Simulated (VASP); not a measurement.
# WS2 in VASP: a series of runs, part 2 of 3

VASP 6.6.1. The steps go on from the part before.

### 3 Single point, HSE06 (strain +3.0%)

POSCAR

```
WS2
1.0
    3.2757203611      0.0000000000      0.0000000000
   -1.6378601806      2.8368570484      0.0000000000
    0.0000000000      0.0000000000     30.8325707176
W S
1 2
Direct
    0.3333333333      0.6666666667      0.2918991116
    0.6666666667      0.3333333333      0.3414781776
    0.6666666667      0.3333333333      0.2423200456
```

INCAR.step1

```
SYSTEM = WS2
PREC = Accurate ; ENCUT = 520
EDIFF = 1E-5 ; ISMEAR = 0
SIGMA = 0.01 ; LREAL = .False.
LASPH = .True. ; NELM = 100
ALGO = Normal ; ISIF = 2
LWAVE = .True. ; LCHARG = .False.
LDIPOL = .True. ; IDIPOL = 3
DIPOL = 0.5 0.5 0.292 ; GGA = PE
NBANDS = 20
```

INCAR.step2

```
SYSTEM = WS2
PREC = Accurate ; ENCUT = 520
EDIFF = 1E-7 ; ISMEAR = 0
SIGMA = 0.01 ; LREAL = .False.
LASPH = .True. ; NELM = 100
ALGO = Normal ; ISIF = 2
LWAVE = .False. ; LCHARG = .False.
LDIPOL = .True. ; IDIPOL = 3
DIPOL = 0.5 0.5 0.292 ; GGA = PE
LHFCALC = .True. ; HFSCREEN = 0.2079
PRECFOCK = Normal ; ISTART = 1
NBANDS = 20
```

KPOINTS

```
regular mesh
0
Gamma
  6 6 1
  0 0 0
```

Potentials or basis: VASP PAW PBE potentials, release 64 (W_sv, S).

The run is started by

```console
$ cat potpaw_PBE.64/W_sv/POTCAR potpaw_PBE.64/S/POTCAR > POTCAR
$ cp INCAR.step1 INCAR
$ mpirun -np 1 vasp_std > vasp.out
$ cp INCAR.step2 INCAR
$ mpirun -np 1 vasp_std > vasp.out
```

OUTCAR:

```text
SYSTEM = WS2
   PREC = Accurate
   ENCUT = 520
   EDIFF = 1E-7
   ISMEAR = 0
   LREAL = .False.
   LASPH = .True.
   NELM = 100
   ISIF = 2
   GGA = PE
   LHFCALC = .True.
   HFSCREEN = 0.2079
   PRECFOCK = Normal
   ISTART = 1

 ion  position               nearest neighbor table
   1  0.333  0.667  0.292-   2 2.43   3 2.43   2 2.43   3 2.43   2 2.43   3 2.43
   2  0.667  0.333  0.341-   1 2.43   1 2.43   1 2.43
   3  0.667  0.333  0.242-   1 2.43   1 2.43   1 2.43

  LATTYP: Found a hexagonal cell.
 ALAT       =     3.2757203611
 C/A-ratio  =     9.4124550690

  Lattice vectors:

 A1 = (   3.2757203611,   0.0000000000,   0.0000000000)
 A2 = (  -1.6378601806,   2.8368570484,   0.0000000000)
 A3 = (   0.0000000000,   0.0000000000,  30.8325707176)

Analysis of symmetry for initial positions (statically):
=====================================================================
 Subroutine PRICEL returns:
 Original cell was already a primitive cell.

 Routine SETGRP: Setting up the symmetry group for a
 hexagonal supercell.

 Subroutine GETGRP returns: Found 12 space group operations
 (whereof  6 operations were pure point group operations)
 out of a pool of 24 trial point group operations.

The static configuration has the point symmetry C_3v.
 The point group associated with its full space group is D_3h.

Analysis of symmetry for dynamics (positions and initial velocities):
=====================================================================
 Subroutine PRICEL returns:
 Original cell was already a primitive cell.

 Routine SETGRP: Setting up the symmetry group for a
 hexagonal supercell.

 Subroutine GETGRP returns: Found 12 space group operations
 (whereof  6 operations were pure point group operations)
 out of a pool of 24 trial point group operations.

The dynamic configuration has the point symmetry C_3v.
 The point group associated with its full space group is D_3h.

 Subroutine INISYM returns: Found 12 space group operations
 (whereof  6 operations are pure point group operations),
 and found     1 'primitive' translations

----------------------------------------------------------------------------------------

                                     Primitive cell

  volume of cell :     286.5194

  direct lattice vectors                    reciprocal lattice vectors
     3.275720361  0.000000000  0.000000000     0.305276364  0.176251391  0.000000000
    -1.637860181  2.836857048  0.000000000     0.000000000  0.352502781  0.000000000
     0.000000000  0.000000000 30.832570718     0.000000000  0.000000000  0.032433235

  length of vectors
     3.275720361  3.275720361 30.832570718     0.352502781  0.352502781  0.032433235

  position of ions in fractional coordinates (direct lattice)
     0.333333333  0.666666667  0.291899112
     0.666666667  0.333333333  0.341478178
     0.666666667  0.333333333  0.242320046

  ion indices of the primitive-cell ions
   primitive index   ion index
                 1           1
                 2           2
                 3           3

----------------------------------------------------------------------------------------
[... 35 lines left out ...]
   number of dos      NEDOS =    301   number of ions     NIONS =      3
   total plane-waves  NPLWV = 138240
   dimension x,y,z NGX =    24 NGY =   24 NGZ =  240
   dimension x,y,z NGXF=    48 NGYF=   48 NGZF=  480
   ions per type =               1   2
   NGX,Y,Z   is equivalent  to a cutoff of  12.18, 12.18, 12.94 a.u.
   NGXF,Y,Z  is equivalent  to a cutoff of  24.36, 24.36, 25.88 a.u.
 SYSTEM =  WS2
   PREC   = accura    normal or accurate (medium, high low for compatibility)
   ISTART =      1    job   : 0-new  1-cont  2-samecut
   ICHARG =      0    charge: 1-file 2-atom 10-const
   ISPIN  =      1    spin polarized calculation?
   LNONCOLLINEAR =      F non collinear calculations
   LSORBIT =      F    spin-orbit coupling
   LASPH  =      T    aspherical Exc in radial PAW
   ENCUT  =  520.0 eV  38.22 Ry    6.18 a.u.   6.09  6.09 57.33*2*pi/ulx,y,z
   NELM   =    100;   NELMIN=  2; NELMDL=  0     # of ELM steps
   EDIFF  = 0.1E-06   stopping-criterion for ELM
   LREAL  =      F    real-space projection
   EDIFFG = 0.1E-05   stopping-criterion for IOM
   NSW    =      0    number of steps for IOM
   IBRION =     -1    ionic relax: 0-MD 1-quasi-New 2-CG
   NFREE  =      0    steps in history (QN), initial steepest desc. (CG)
   ISIF   =      2    stress and relaxation
   ISYM   =      3    0-nonsym 1-usesym 2-fastsym
   POTIM  = 0.5000    time-step for ionic-motion
   TEBEG  =    0.0;   TEEND  =   0.0 temperature during run
   PSTRESS=    0.0 pullay stress
   NELECT =      26.0000    total number of electrons
   NUPDOWN=      -1.0000    fix difference up-down
   EMIN   =  10.00;   EMAX   =-10.00  energy-range for DOS
   EFERMI =   0.00;   METHOD = LEGACY
   ISMEAR =     0;   SIGMA  =   0.01  broadening in eV -4-tet -1-fermi 0-gaus
   EFERMI_NEDOS =   21; number of points for ismear=-14 and -15
   IALGO  =     38    algorithm
   IMIX   =      1    mixing-type and parameters
     AMIX     =   0.40;   BMIX     =  1.00
     AMIX_MAG =   1.60;   BMIX_MAG =  1.00
  volume/ion in A,a.u.               =      95.51       644.51
  Fermi-wavevector in a.u.,A,eV,Ry     =   0.735667  1.390209  7.363554  0.541206
  Thomas-Fermi vector in A             =   1.828919
   LORBIT       =      0    0 simple, 1 ext, 2 COOP (PROOUT), +10 PAW based schemes
   GGA     = PE    functional components
   LHFCALC =     T    Hartree Fock is set to
   PRECFOCK=normal    Normal, Fast or Accurate (Low or Medium for compatibility)
   ENCUT4O =  -1.0   cutoff for four orbital integrals eV
   NKREDX  =     1    reduce k-point grid by
   NKREDY  =     1    reduce k-point grid by
   NKREDZ  =     1    reduce k-point grid by
   AEXX    =    0.2500 exact exchange contribution
   HFSCREEN=    0.2079 screening length (either q_TF or 0.3 A-1)
   HFSCREENC=   0.2079 screening length for correlation (either q_TF or 0.3 A-1)
   ENCUTFOCK=  -1.0 apply spherical cutoff to Coloumb kernel
   IVDW    =     0    specifies the selected vdW correction
   LEPSILON=     F    determine dielectric tensor
   LRPA    =     F    only Hartree local field effects (RPA)
 non-spin polarized calculation
 Gauss-broadening in eV      SIGMA  =   0.01
  energy-cutoff  :      520.00
  volume of cell :      286.52
 maximum number of plane-waves:      7770
  NGX = 20; NGY = 20; NGZ =180

 number of electron      26.0000000 magnetization

 dipolmoment           0.000000      0.000000      0.000004 electrons x Angstroem

 Free energy of the ion-electron system (eV)
  ---------------------------------------------------
  ext. energy  EPLUGINS =         0.00000000
  ---------------------------------------------------
  free energy    TOTEN  =       -27.97459265 eV

  energy without entropy =      -27.97459265  energy(sigma->0) =      -27.97459265

 E-fermi :  -3.3951     XC(G=0):  -2.0058

 val. band max:       -3.5479475273   @ k =   0.0000   0.0000   0.0000
 cond. band min:      -2.0139902751   @ k =   0.3333   0.3333   0.0000
 fundamental gap:      1.5339572522
 Fermi energy:        -3.3950788833

 k-point     1 :       0.0000    0.0000    0.0000
  band No.  band energies     occupation
      1     -82.0162      2.00000
      2     -44.7269      2.00000
      3     -44.6328      2.00000
      4     -44.6328      2.00000
      5     -20.0199      2.00000
      6     -18.1645      2.00000
[... 150 lines left out ...]
     19       3.8903      0.00000
     20       6.2725      0.00000

------------------------ aborting loop because EDIFF is reached ----------------------------------------

 vacuum level on the upper side and lower side of the slab       (xc-potential included)         0.001         0.000

  FORCE on cell =-STRESS in cart. coord.  units (eV):
  Direction    XX          YY          ZZ          XY          YZ          ZX
  --------------------------------------------------------------------------------------
  -------------------------------------------------------------------------------------
  Total       -4.0673164     -4.0673164     -0.7750184      0.0000000      0.0000000      0.0000000
  in kB      -22.7438790    -22.7438790     -4.3337974      0.0000000      0.0000000      0.0000000
  external PRESSURE =     -16.6071851 kB  Pullay stress =       0.0000000 kB

 VOLUME and BASIS-vectors are now :
 -----------------------------------------------------------------------------
  energy-cutoff  :      520.00
  volume of cell :      286.52
      direct lattice vectors                 reciprocal lattice vectors
     3.275720361  0.000000000  0.000000000     0.305276364  0.176251391  0.000000000
    -1.637860181  2.836857048  0.000000000     0.000000000  0.352502781  0.000000000
     0.000000000  0.000000000 30.832570718     0.000000000  0.000000000  0.032433235

 POSITION                                       TOTAL-FORCE (eV/Angst)
 -----------------------------------------------------------------------------------
     -0.00000      1.89124      9.00000        -0.000000      0.000000     -0.000000
      1.63786      0.94562     10.52865         0.000000     -0.000000     -0.242754
      1.63786      0.94562      7.47135         0.000000     -0.000000      0.242754
 -----------------------------------------------------------------------------------
    total drift:                               -0.000000      0.000000     -0.000019

  FREE ENERGIE OF THE ION-ELECTRON SYSTEM (eV)
  ---------------------------------------------------
  free  energy   TOTEN  =       -27.9745926507 eV

  energy  without entropy=      -27.9745926507  energy(sigma->0) =      -27.97459265

 vacuum level on the upper side and lower side of the slab         2.356         2.356
```

It took 62 min on 1 thread of AMD EPYC 7R13 (Zen 3), shared host; peak memory 0.52 GiB.

Results:

```yaml
Free_energy: -27.9746 eV
Largest_force: 0.243 eV/Å
Band_gap_on_the_k_mesh: 1.53 eV (least direct gap 1.88 eV)
```

Forces in eV/Å, atoms in the order of the input:
```
W    0.000  0.000  0.000
S    0.000  0.000 -0.243
S    0.000  0.000  0.243
```

Caveat: the cell differs from its parent crystal (strain +3.0%); the PAW data sets were made with another functional, which shifts forces and pressure a little; spin-orbit coupling is left out, which moves the levels of the heavy elements.

### 4 Single point, HSE06 (strain -4.0%)

POSCAR

```
WS2
1.0
    3.0530985890      0.0000000000      0.0000000000
   -1.5265492945      2.6440609383      0.0000000000
    0.0000000000      0.0000000000     30.8325707176
W S
1 2
Direct
    0.3333333333      0.6666666667      0.2918991116
    0.6666666667      0.3333333333      0.3439514108
    0.6666666667      0.3333333333      0.2398468124
```

INCAR.step1

```
PREC = Accurate ; ENCUT = 520
EDIFF = 1E-5 ; ISMEAR = 0
SIGMA = 0.01 ; LREAL = False
LASPH = True ; NELM = 100
ALGO = Normal ; ISIF = 2
LWAVE = True ; LCHARG = False
LDIPOL = True ; IDIPOL = 3
DIPOL = 0.5 0.5 0.292 ; GGA = PE
NBANDS = 20
```

INCAR.step2

```
PREC = Accurate ; ENCUT = 520
EDIFF = 1E-6 ; ISMEAR = 0
SIGMA = 0.01 ; LREAL = False
LASPH = True ; NELM = 100
ALGO = Normal ; ISIF = 2
LWAVE = False ; LCHARG = False
LDIPOL = True ; IDIPOL = 3
DIPOL = 0.5 0.5 0.292 ; GGA = PE
LHFCALC = True ; HFSCREEN = 0.2079
PRECFOCK = Normal ; ISTART = 1
NBANDS = 20
```

KPOINTS

```
Automatic mesh
0
Gamma
  6 6 1
```

Potentials or basis: VASP PAW PBE potentials, release 64 (W_sv, S).

The run is started by

```console
$ cat potpaw_PBE.64/W_sv/POTCAR potpaw_PBE.64/S/POTCAR > POTCAR
$ cp INCAR.step1 INCAR
$ mpirun -np 1 vasp_std > vasp.out
$ cp INCAR.step2 INCAR
$ mpirun -np 1 vasp_std > vasp.out
```

OUTCAR:

```text
PREC = Accurate
   ENCUT = 520
   EDIFF = 1E-6
   ISMEAR = 0
   LREAL = False
   LASPH = True
   NELM = 100
   ISIF = 2
   GGA = PE
   LHFCALC = True
   HFSCREEN = 0.2079
   PRECFOCK = Normal
   ISTART = 1

 ion  position               nearest neighbor table
   1  0.333  0.667  0.292-   2 2.38   3 2.38   2 2.38   3 2.38   2 2.38   3 2.38
   2  0.667  0.333  0.344-   1 2.38   1 2.38   1 2.38
   3  0.667  0.333  0.240-   1 2.38   1 2.38   1 2.38

  LATTYP: Found a hexagonal cell.
 ALAT       =     3.0530985890
 C/A-ratio  =    10.0987799178

  Lattice vectors:

 A1 = (   3.0530985890,   0.0000000000,   0.0000000000)
[... 349 lines left out ...]
  -------------------------------------------------------------------------------------
  Total        3.4332190      3.4332190     -0.9183134      0.0000000      0.0000000      0.0000000
  in kB       22.0998877     22.0998877     -5.9112521      0.0000000      0.0000000      0.0000000
  external PRESSURE =      12.7628411 kB  Pullay stress =       0.0000000 kB

 VOLUME and BASIS-vectors are now :
 -----------------------------------------------------------------------------
  energy-cutoff  :      520.00
  volume of cell :      248.90
      direct lattice vectors                 reciprocal lattice vectors
     3.053098589  0.000000000  0.000000000     0.327536098  0.189103055  0.000000000
    -1.526549295  2.644060938  0.000000000     0.000000000  0.378206109  0.000000000
     0.000000000  0.000000000 30.832570718     0.000000000  0.000000000  0.032433235

 POSITION                                       TOTAL-FORCE (eV/Angst)
 -----------------------------------------------------------------------------------
     -0.00000      1.76271      9.00000         0.000000     -0.000000      0.000000
      1.52655      0.88135     10.60491        -0.000000      0.000000     -0.277384
      1.52655      0.88135      7.39509        -0.000000      0.000000      0.277384
 -----------------------------------------------------------------------------------
    total drift:                               -0.000032      0.000016     -0.000003

  FREE ENERGIE OF THE ION-ELECTRON SYSTEM (eV)
  ---------------------------------------------------
  free  energy   TOTEN  =       -27.9951964119 eV

  energy  without entropy=      -27.9951964119  energy(sigma->0) =      -27.99519641

 vacuum level on the upper side and lower side of the slab         2.639         2.639
```

OSZICAR.step1:

```text
N       E                     dE             d eps       ncg     rms          rms(c)
[... 11 lines left out ...]
DAV:  12    -0.234757477701E+02    0.48446E-04   -0.87793E-05   368   0.506E-02    0.397E-02
DAV:  13    -0.234756334990E+02    0.11427E-03   -0.18513E-04   368   0.531E-02    0.347E-02
DAV:  14    -0.234757431233E+02   -0.10962E-03   -0.50038E-05   332   0.276E-02    0.243E-02
DAV:  15    -0.234759860037E+02   -0.24288E-03   -0.43395E-05   304   0.310E-02    0.216E-02
DAV:  16    -0.234760640973E+02   -0.78094E-04   -0.83278E-06   300   0.139E-02    0.139E-02
DAV:  17    -0.234761292063E+02   -0.65109E-04   -0.40794E-06   268   0.110E-02    0.803E-03
DAV:  18    -0.234761531088E+02   -0.23902E-04   -0.14300E-06   248   0.522E-03    0.978E-03
DAV:  19    -0.234761581453E+02   -0.50365E-05   -0.29029E-07   216   0.285E-03
   1 F= -.23476158E+02 E0= -.23476158E+02  d E =-.141551-167
```

Run time: 21 min. Hardware: 1 thread of Intel Xeon Platinum 8259CL at 2.50GHz (Skylake/Cascade Lake), shared host; peak memory 0.53 GiB.

Results:

- Free energy: -27.9952 eV
- Largest force: 0.277 eV/Å
- Band gap on the k mesh: 2.42 eV (least direct gap 3.02 eV)

Forces on the atoms (eV/Å):
```
W    0.000  0.000  0.000
S    0.000  0.000 -0.277
S    0.000  0.000  0.277
```

Levels at points of the mesh, in eV from the valence-band top:
```csv
k point,band 9,band 10,band 11,band 12,band 13,band 14,band 15,band 16,band 17,band 18
"(0.00, 0.00, 0.00)",-3.00,-2.99,-1.44,-1.44,-0.63,4.00,4.00,4.00,4.00,5.66
"(0.50, 0.00, 0.00)",-5.31,-3.77,-2.93,-1.29,-1.14,4.24,4.31,4.94,5.89,6.59
```

Caveat: the cell differs from its parent crystal (strain -4.0%); the PAW data sets were made with another functional, which shifts forces and pressure a little; spin-orbit coupling is left out, which moves the levels of the heavy elements.

(Part 2 of 3 ends here.)
